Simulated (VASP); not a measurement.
# AlO4 (I4/m) in VASP: notebook

The runs below take AlO4 through single point, relaxation of cell and atoms, with PBE.

All numbers are computed with VASP 6.6.1; they aren't measurements. Logs are shortened: lines on timing, memory, paths and dates and some standing lists are left out, and cuts for length are marked.

## Step 1: The cell of the first run

The structure is tetragonal, space group I4/m (No. 87). The conventional cell has a = 5.308 Å, b = 5.308 Å, c = 3.295 Å, α = 90.00°, β = 90.00°, γ = 90.00°. Al (site symmetry 4/m) has 12 O at 2.35 to 2.37 Å within 3.1 Å. O (site symmetry m) has 9 O at 2.35 to 2.38 Å and 3 Al at 2.35 to 2.37 Å within 3.1 Å.

The cell was generated, and may not be a known phase.

## Step 2: Single point, PBE

INCAR reads:

```
ALGO = Normal
EDIFF = 1E-7
ENCUT = 520
GGA = PE
ISIF = 2
ISMEAR = 0
LASPH = T
LCHARG = F
LREAL = F
LWAVE = F
NBANDS = 22
NELM = 100
PREC = Accurate
SIGMA = 0.1
```

KPOINTS reads:

```
k-points
0
Gamma
  6 6 6
```

POSCAR reads:

```
AlO4
1.0
   -2.6538763900      2.6538763900      1.6474232200
    2.6538763900     -2.6538763900      1.6474232200
    2.6538763900      2.6538763900     -1.6474232200
Al O
1 4
Direct
    0.0000000000      0.0000000000      0.0000000000
    0.1997231400      0.3999603200      0.5996834600
    0.8002768600      0.6000396800      0.4003165400
    0.3999603200      0.8002768600      0.2002371800
    0.6000396800      0.1997231400      0.7997628200
```

Potentials or basis: VASP PAW PBE potentials, release 64 (Al, O).

The run is started by

```sh
$ cat potpaw_PBE.64/Al/POTCAR potpaw_PBE.64/O/POTCAR > POTCAR
$ mpirun -np 1 vasp_std > vasp.out
```

OUTCAR:

```text
EDIFF = 1E-7
   ENCUT = 520
   GGA = PE
   ISIF = 2
   ISMEAR = 0
   LASPH = T
   LREAL = F
   NELM = 100
   PREC = Accurate

 ion  position               nearest neighbor table
   1  0.000  0.000  0.000-   2 2.35   3 2.35   3 2.35   4 2.35   5 2.35   2 2.35   4 2.35   5 2.35
                             3 2.37   2 2.37   4 2.37   5 2.37
   2  0.200  0.400  0.600-   1 2.35   1 2.35   1 2.37
   3  0.800  0.600  0.400-   1 2.35   1 2.35   1 2.37
   4  0.400  0.800  0.200-   1 2.35   1 2.35   1 2.37
   5  0.600  0.200  0.800-   1 2.35   1 2.35   1 2.37

  LATTYP: Found a body centered tetragonal cell.
 ALAT       =     5.3077527800
 C/A-ratio  =     0.6207610973

  Lattice vectors:

 A1 = (  -2.6538763900,   2.6538763900,   1.6474232200)
 A2 = (   2.6538763900,  -2.6538763900,   1.6474232200)
 A3 = (   2.6538763900,   2.6538763900,  -1.6474232200)

Analysis of symmetry for initial positions (statically):
=====================================================================
 Subroutine PRICEL returns:
 Original cell was already a primitive cell.

 Routine SETGRP: Setting up the symmetry group for a
 body centered tetragonal supercell.

 Subroutine GETGRP returns: Found  8 space group operations
 (whereof  8 operations were pure point group operations)
 out of a pool of 16 trial point group operations.

The static configuration has the point symmetry C_4h.

Analysis of symmetry for dynamics (positions and initial velocities):
=====================================================================
 Subroutine PRICEL returns:
 Original cell was already a primitive cell.

 Routine SETGRP: Setting up the symmetry group for a
 body centered tetragonal supercell.

 Subroutine GETGRP returns: Found  8 space group operations
 (whereof  8 operations were pure point group operations)
 out of a pool of 16 trial point group operations.

The dynamic configuration has the point symmetry C_4h.

 Subroutine INISYM returns: Found  8 space group operations
 (whereof  8 operations are pure point group operations),
 and found     1 'primitive' translations

----------------------------------------------------------------------------------------

                                     Primitive cell

  volume of cell :      46.4116

  direct lattice vectors                    reciprocal lattice vectors
    -2.653876390  2.653876390  1.647423220     0.000000000  0.188403651  0.303504281
     2.653876390 -2.653876390  1.647423220     0.188403651  0.000000000  0.303504281
     2.653876390  2.653876390 -1.647423220     0.188403651  0.188403651  0.000000000

  length of vectors
     4.098795317  4.098795317  4.098795317     0.357226517  0.357226517  0.266442998

  position of ions in fractional coordinates (direct lattice)
     0.000000000  0.000000000  0.000000000
     0.199723140  0.399960320  0.599683460
     0.800276860  0.600039680  0.400316540
     0.399960320  0.800276860  0.200237180
     0.600039680  0.199723140  0.799762820

  ion indices of the primitive-cell ions
   primitive index   ion index
                 1           1
                 2           2
                 3           3
                 4           4
                 5           5

----------------------------------------------------------------------------------------

 KPOINTS: k-points

Automatic generation of k-mesh.
 Grid dimensions read from file:
 generate k-points for:    6    6    6

 Generating k-lattice:

  Cartesian coordinates                     Fractional coordinates (reciprocal lattice)
     0.000000000  0.031400608  0.050584047     0.166666667  0.000000000 -0.000000000
     0.031400608  0.000000000  0.050584047     0.000000000  0.166666667 -0.000000000
     0.031400608  0.031400608  0.000000000     0.000000000  0.000000000  0.166666667

  Length of vectors
     0.059537753  0.059537753  0.044407166

  Shift w.r.t. Gamma in fractional coordinates (k-lattice)
     0.000000000  0.000000000  0.000000000

 Subroutine IBZKPT returns following result:
 ===========================================

 Found     36 irreducible k-points:

 Following reciprocal coordinates:
            Coordinates               Weight
  0.000000  0.000000  0.000000      1.000000
  0.166667  0.000000 -0.000000      8.000000
  0.333333 -0.000000  0.000000      8.000000
  0.500000  0.000000 -0.000000      4.000000
  0.166667  0.166667 -0.000000      8.000000
  0.333333  0.166667  0.000000      8.000000
[... 16 lines left out ...]
 -0.333333  0.333333 -0.166667      4.000000
 -0.166667  0.333333  0.166667      8.000000
 [... further k-points ...]
   k-points           NKPTS =     36   k-points in BZ     NKDIM =     36   number of bands    NBANDS=     22
   number of dos      NEDOS =    301   number of ions     NIONS =      5
   total plane-waves  NPLWV =  27000
   dimension x,y,z NGX =    30 NGY =   30 NGZ =   30
   dimension x,y,z NGXF=    60 NGYF=   60 NGZF=   60
   ions per type =               1   4
   NGX,Y,Z   is equivalent  to a cutoff of  12.17, 12.17, 12.17 a.u.
   NGXF,Y,Z  is equivalent  to a cutoff of  24.34, 24.34, 24.34 a.u.
 SYSTEM =  unknown system
   PREC   = accura    normal or accurate (medium, high low for compatibility)
   ISTART =      0    job   : 0-new  1-cont  2-samecut
   ICHARG =      2    charge: 1-file 2-atom 10-const
   ISPIN  =      1    spin polarized calculation?
   LNONCOLLINEAR =      F non collinear calculations
   LSORBIT =      F    spin-orbit coupling
   LASPH  =      T    aspherical Exc in radial PAW
   ENCUT  =  520.0 eV  38.22 Ry    6.18 a.u.   7.62  7.62  7.62*2*pi/ulx,y,z
   NELM   =    100;   NELMIN=  2; NELMDL= -5     # of ELM steps
   EDIFF  = 0.1E-06   stopping-criterion for ELM
   LREAL  =      F    real-space projection
   EDIFFG = 0.1E-05   stopping-criterion for IOM
   NSW    =      0    number of steps for IOM
   IBRION =     -1    ionic relax: 0-MD 1-quasi-New 2-CG
   NFREE  =      0    steps in history (QN), initial steepest desc. (CG)
   ISIF   =      2    stress and relaxation
   ISYM   =      2    0-nonsym 1-usesym 2-fastsym
   POTIM  = 0.5000    time-step for ionic-motion
   TEBEG  =    0.0;   TEEND  =   0.0 temperature during run
   PSTRESS=    0.0 pullay stress
   NELECT =      27.0000    total number of electrons
   NUPDOWN=      -1.0000    fix difference up-down
   EMIN   =  10.00;   EMAX   =-10.00  energy-range for DOS
   EFERMI =   0.00;   METHOD = LEGACY
   ISMEAR =     0;   SIGMA  =   0.10  broadening in eV -4-tet -1-fermi 0-gaus
   EFERMI_NEDOS =   21; number of points for ismear=-14 and -15
   IALGO  =     38    algorithm
   IMIX   =      4    mixing-type and parameters
     AMIX     =   0.40;   BMIX     =  1.00
     AMIX_MAG =   1.60;   BMIX_MAG =  1.00
  volume/ion in A,a.u.               =       9.28        62.64
  Fermi-wavevector in a.u.,A,eV,Ry     =   1.366639  2.582574 25.411641  1.867703
  Thomas-Fermi vector in A             =   2.492762
   LORBIT       =      0    0 simple, 1 ext, 2 COOP (PROOUT), +10 PAW based schemes
   GGA     = PE    functional components
   LHFCALC =     F    Hartree Fock is set to
   AEXX    =    0.0000 exact exchange contribution
   IVDW    =     0    specifies the selected vdW correction
   LEPSILON=     F    determine dielectric tensor
   LRPA    =     F    only Hartree local field effects (RPA)
 non-spin polarized calculation
 Gauss-broadening in eV      SIGMA  =   0.10
  energy-cutoff  :      520.00
  volume of cell :       46.41
 maximum number of plane-waves:      1260
   NGX = 15   NGY = 15   NGZ = 15

 number of electron      27.0000000 magnetization

 Free energy of the ion-electron system (eV)
  ---------------------------------------------------
  ext. energy  EPLUGINS =         0.00000000
  ---------------------------------------------------
  free energy    TOTEN  =       -20.85092495 eV

  energy without entropy =      -20.83003344  energy(sigma->0) =      -20.84047920

 E-fermi :   3.8463     XC(G=0): -11.4391

 val. band max:        3.8272477018   @ k =  -0.3333   0.5000   0.3333
 cond. band min:       3.8527645732   @ k =  -0.3333  -0.3333   0.1667
 fundamental gap:      0.0255168715
 Fermi energy:         3.8463363076

 k-point     1 :       0.0000    0.0000    0.0000
  band No.  band energies     occupation
      1     -15.9015      2.00000
      2     -12.1058      2.00000
      3     -12.0594      2.00000
      4     -12.0594      2.00000
      5      -1.0944      2.00000
      6      -0.3038      2.00000
[... 14 lines left out ...]
     21      18.0342      0.00000
     22      19.1694      0.00000

 k-point     2 :       0.1667    0.0000   -0.0000
  band No.  band energies     occupation
      1     -15.6075      2.00000
      2     -12.4347      2.00000
      3     -12.1762      2.00000
      4     -11.9172      2.00000
      5      -1.1568      2.00000
      6      -0.6060      2.00000
[... 14 lines left out ...]
     21      18.7050      0.00000
     22      19.2245      0.00000

 k-point     3 :       0.3333   -0.0000    0.0000
  band No.  band energies     occupation
      1     -14.7974      2.00000
      2     -12.7216      2.00000
      3     -12.5658      2.00000
      4     -12.1292      2.00000
      5      -1.8372      2.00000
      6      -1.2756      2.00000
[... 14 lines left out ...]
     21      19.6332      0.00000
     22      20.2825      0.00000
[... 476 lines left out ...]
 k-point    23 :      -0.3333    0.3333   -0.1667
  band No.  band energies     occupation
      1     -15.1204      2.00000
      2     -13.4363      2.00000
      3     -12.2619      2.00000
      4     -11.7152      2.00000
      5      -1.4028      2.00000
      6      -0.7027      2.00000
[... 14 lines left out ...]
     21      17.1605      0.00000
     22      18.1848      0.00000

 k-point    24 :      -0.1667    0.3333    0.1667
  band No.  band energies     occupation
      1     -14.9956      2.00000
      2     -13.0758      2.00000
      3     -12.4904      2.00000
      4     -11.9145      2.00000
      5      -1.8613      2.00000
      6      -0.4456      2.00000
[... 14 lines left out ...]
     21      18.2172      0.00000
     22      18.6111      0.00000

 [... further k-points ...]

------------------------ aborting loop because EDIFF is reached ----------------------------------------

  FORCE on cell =-STRESS in cart. coord.  units (eV):
  Direction    XX          YY          ZZ          XY          YZ          ZX
  --------------------------------------------------------------------------------------
  -------------------------------------------------------------------------------------
  Total       -5.2457213     -5.2457213     -4.9205118      0.0000000      0.0000000      0.0000000
  in kB     -181.0878210   -181.0878210   -169.8612460      0.0000013      0.0000000      0.0000000
  external PRESSURE =    -177.3456294 kB  Pullay stress =       0.0000000 kB

 VOLUME and BASIS-vectors are now :
 -----------------------------------------------------------------------------
  energy-cutoff  :      520.00
  volume of cell :       46.41
      direct lattice vectors                 reciprocal lattice vectors
    -2.653876390  2.653876390  1.647423220     0.000000000  0.188403651  0.303504281
     2.653876390 -2.653876390  1.647423220     0.188403651  0.000000000  0.303504281
     2.653876390  2.653876390 -1.647423220     0.188403651  0.188403651  0.000000000

 POSITION                                       TOTAL-FORCE (eV/Angst)
 -----------------------------------------------------------------------------------
      0.00000      0.00000      0.00000         0.000000     -0.000000     -0.000000
      2.12289      1.06008      0.00000        -0.959891      0.701986     -0.000000
      0.53099      1.59380      1.64742         0.959891     -0.701986     -0.000000
      1.59380     -0.53099      1.64742        -0.701986     -0.959891     -0.000000
      1.06008      3.18486      0.00000         0.701986      0.959891      0.000000
 -----------------------------------------------------------------------------------
    total drift:                               -0.000000     -0.000000      0.000000

  FREE ENERGIE OF THE ION-ELECTRON SYSTEM (eV)
  ---------------------------------------------------
  free  energy   TOTEN  =       -20.8509249530 eV

  energy  without entropy=      -20.8300334371  energy(sigma->0) =      -20.84047920
```

Run time: 25 s. Hardware: 1 thread of AMD EPYC 7R13 (Zen 3), shared host; peak memory 0.15 GiB.

What came out:

* Free energy: -20.8509 eV
* Pressure: -17.7 GPa
* Largest force: 1.189 eV/Å
* Band gap on the k mesh: zero (an odd number of electrons rules out a gap without spin polarisation)

Forces on the atoms (eV/Å):
```
Al   0.000  0.000  0.000
O   -0.960  0.702  0.000
O    0.960 -0.702  0.000
O   -0.702 -0.960  0.000
O    0.702  0.960  0.000
```

Levels at points of the mesh, in eV from the Fermi level:
| k point | band 12 | band 13 | band 14 | band 15 | band 16 | band 17 |
| --- | --- | --- | --- | --- | --- | --- |
| (0.00, 0.00, 0.00) | -1.09 | -0.87 | -0.03 | 0.60 | 0.60 | 2.68 |
| (0.50, 0.00, 0.00) | -0.68 | -0.05 | 0.29 | 0.55 | 0.69 | 4.52 |
| (0.50, 0.50, 0.00) | -0.65 | -0.54 | -0.49 | 0.12 | 0.95 | 4.67 |
| (0.50, 0.50, 0.50) | -0.63 | -0.60 | -0.60 | -0.08 | 0.22 | 5.30 |

Caveat: the k points lie up to 0.37 Å⁻¹ apart, too coarse for converged energies and pressures of a metal; an odd number of electrons without spin polarisation forces a metal; a magnetic or distorted state may lie lower.

## Step 3: Single point, PBE, collinear spin, ferromagnetic start

INCAR reads:

```
ALGO = Normal ; EDIFF = 1E-6
ENCUT = 520 ; GGA = PE
ISIF = 2 ; ISMEAR = 0
ISPIN = 2 ; LASPH = True
LCHARG = False ; LORBIT = 11
LREAL = False ; LWAVE = False
MAGMOM = 0 1 1 1 1 ; NBANDS = 26
NELM = 150 ; PREC = Accurate
SIGMA = 0.1
```

KPOINTS is that of step 2.

POSCAR is that of step 2.

Potentials or basis: VASP PAW PBE potentials, release 64 (Al, O).

The run is started by

```sh
$ cat potpaw_PBE.64/Al/POTCAR potpaw_PBE.64/O/POTCAR > POTCAR
$ mpirun -np 1 vasp_std > vasp.out
```

Run time: 62 s. Hardware: 1 thread of AMD EPYC 7R13 (Zen 3), shared host; peak memory 0.18 GiB.

It converged, with:

| Item | Value |
| --- | --- |
| Free energy | -21.3951 eV |
| Pressure | -7.3 GPa |
| Largest force | 1.430 eV/Å |
| Band gap on the k mesh | zero (filled and empty bands overlap) |
| Net moment | 5.00 μB per cell |
| Site moments | Al -0.06; O +1.11 μB |
| Valence electrons inside the program's atomic spheres | Al 0.47; O 4.74 |

Forces on the atoms (eV/Å):
```
Al   0.000  0.000  0.000
O   -0.665  1.266  0.000
O    0.665 -1.266  0.000
O   -1.266 -0.665  0.000
O    1.266  0.665  0.000
```

Stress tensor (GPa, compression positive):
```
-8.35  0.00  0.00
 0.00 -8.35  0.00
 0.00  0.00 -5.21
```

Levels at points of the mesh, in eV from the Fermi level:
Spin up:
```tsv
k point	band 12	band 13	band 14	band 15	band 16	band 17	band 18	band 19	band 20	band 21
(0.00, 0.00, 0.00)	-2.16	-1.96	-1.07	-0.71	-0.71	2.25	9.13	9.13	9.66	13.80
(0.50, 0.00, 0.00)	-1.78	-1.23	-0.88	-0.66	-0.57	4.01	8.09	9.76	10.02	15.62
(0.50, 0.50, 0.00)	-1.85	-1.61	-1.59	-1.00	-0.38	4.09	8.57	9.55	10.36	12.24
(0.50, 0.50, 0.50)	-1.73	-1.73	-1.72	-1.15	-1.13	4.75	9.28	9.28	10.64	11.43
```
Spin down:
```csv
k point,band 7,band 8,band 9,band 10,band 11,band 12,band 13,band 14,band 15,band 16
"(0.00, 0.00, 0.00)",-2.88,-2.88,-1.73,-1.73,-1.31,-0.16,-0.01,0.85,1.91,1.91
"(0.50, 0.00, 0.00)",-3.44,-3.32,-1.90,-1.79,-0.05,0.20,1.09,1.31,1.79,1.93
"(0.50, 0.50, 0.00)",-2.90,-2.49,-2.15,-1.83,0.01,0.44,0.47,0.51,1.14,2.30
"(0.50, 0.50, 0.50)",-1.94,-1.69,-1.69,0.32,0.32,0.35,0.50,0.50,0.80,1.62
```

Caveat: the k points lie up to 0.37 Å⁻¹ apart, too coarse for converged energies and pressures of a metal; forces of over 1 eV/Å act on the atoms, so gaps and moduli don't describe the material at rest.

[end of part 1 of 2]

The gap in the log of VASP goes by the Fermi energy; the results here count the filled bands.